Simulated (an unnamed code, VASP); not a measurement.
# MgSe in VASP and in the unnamed code

```
Mg Se
1.0
     0.00000    2.96843    2.96843
     2.96843    0.00000    2.96843
     2.96843    2.96843    0.00000
Mg Se
1 1
Direct
  0.00000 0.00000 0.00000
  0.25000 0.25000 0.25000
```

Alike in both runs: functional PBEsol; k mesh 8 × 8 × 8; occupations gaussian, width 0.02 eV; no spin polarisation.

The unnamed code relaxed the structure, and its values are those at the end. VASP's run is a single point on that final structure, the one shown.

```csv
,VASP,unnamed code
version,VASP 6.6.1,unnamed code
potentials or method,"VASP PAW PBE potentials, release 64 (Mg, Se)","scalar-relativistic, plane waves, PAW"
plane-wave cutoff (eV),600,420
valence electrons in the cell,8,26
```

```csv
,VASP,unnamed code,unnamed code less VASP
gap on the k mesh at the Fermi level (eV),2.52,2.52,-0.002
least direct gap on the mesh (eV),2.52,2.52,-0.002
pressure (GPa),0.0,0.0,0.00
```

VASP's potentials were made for PBE, not for PBEsol, and the unnamed code warns of the same on its side. VASP's potentials hold 8 valence electrons a cell and the unnamed code's 26, so a difference there can come from the potentials and not from the codes.

Time and hardware:

|  | VASP | unnamed code |
| --- | --- | --- |
| wall time | not given | 9.1 s |
| run on | 1 core | 2 threads |
| processor | Intel Xeon 8259CL | Intel Xeon Platinum 8259CL (Skylake/Cascade Lake) |
| launch command | `mpirun -np 1 vasp_std > vasp.out` | `dft run input.yaml --threads 2 --pin off --max-ram 5120MiB --backend cpu --events-out ev --progress --plain --runs-dir out` |

Each time is that of a single run on a host shared with other jobs, which can slow it. The unnamed code's time covers its whole relaxation, of 4 steps. The unnamed code was a development build. These times show the scale of the cost.
